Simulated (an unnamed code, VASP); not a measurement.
**One calculation of AgBr, two programs**

File INCAR:

```
SYSTEM = AgBr
PREC = Accurate
ENCUT = 400
EDIFF = 1E-8
ISMEAR = -1
SIGMA = 0.02
LREAL = .FALSE.
LASPH = .TRUE.
NELM = 120
ALGO = Normal
ISIF = 2
LWAVE = .FALSE.
LCHARG = .FALSE.
GGA = PE
LEFG = .TRUE.
NBANDS = 16
GGA_COMPAT = .FALSE.
```

The input KPOINTS:

```
Automatic mesh
0
G
  7 7 7
  0 0 0
```

POSCAR

```
AgBr
1.0
    0.0000000000      2.9099027346      2.9099027346
    2.9099027346      0.0000000000      2.9099027346
    2.9099027346      2.9099027346      0.0000000000
Ag Br
1 1
Direct
    0.5000000000      0.5000000000      0.5000000000
    0.0000000000      0.0000000000      0.0000000000
```

Input for the unnamed code:

```yaml
crystal:
  lattice:
    - [0.0, 2.9099027346, 2.9099027346]
    - [2.9099027346, 0.0, 2.9099027346]
    - [2.9099027346, 2.9099027346, 0.0]
  atoms:
    - { symbol: Ag, position: [0.5, 0.5, 0.5] }
    - { symbol: Br, position: [0.0, 0.0, 0.0] }
kpoints:
  mp_grid: { grid: [7, 7, 7] }
scf:
  occupations: { method: fermi_dirac, width: 0.02 }
hamiltonian:
  xc: pbe
  pseudopotentials: { kind: paw }
output:
  forces: true
  stress: true
  eigenvalues: true
  efg: { contact_densities: true }
```

Change from the starting cell: volume scaled by 1.025, PAW files.

Alike in both runs: task electric field gradients; functional PBE; k mesh 7 × 7 × 7; occupations fermi-dirac, width 0.02 eV; no spin polarisation.

```csv
,VASP,unnamed code
version,VASP 6.6.1,unnamed code
potentials or method,"VASP PAW PBE potentials, release 64 (Ag, Br)","PAW with the unnamed code's default frozen-core files, scalar-relativistic"
plane-wave cutoff (eV),400,420
valence electrons in the cell,18,26
```

The unnamed code gave:

- gap on the k mesh at the Fermi level (eV): 0.75
- pressure (GPa): 0.4

**Question.** Which values does VASP return?

**Answer.** gap on the k mesh at the Fermi level (eV): 0.75; pressure (GPa): 0.2.

VASP's potentials hold 18 valence electrons a cell and the unnamed code's 26, so a difference there can come from the potentials and not from the codes.

Cost of the runs:

|  | unnamed code | VASP |
| --- | --- | --- |
| wall time | 2.8 s | not given |
| run on | 1 thread | 1 core |
| processor | Arm Neoverse V1 | Intel Xeon 6975P-C (Granite Rapids) |
| launch command | `dft run input.yaml --threads 1 --pin off --max-ram 2048MiB --backend cpu --events-out ev --progress --plain --runs-dir out` | `mpirun -np 1 vasp_std > vasp.out` |

Each run was timed once on a host shared with other jobs, which can slow it. A time includes anything else that the run computed. The unnamed code was a development build.
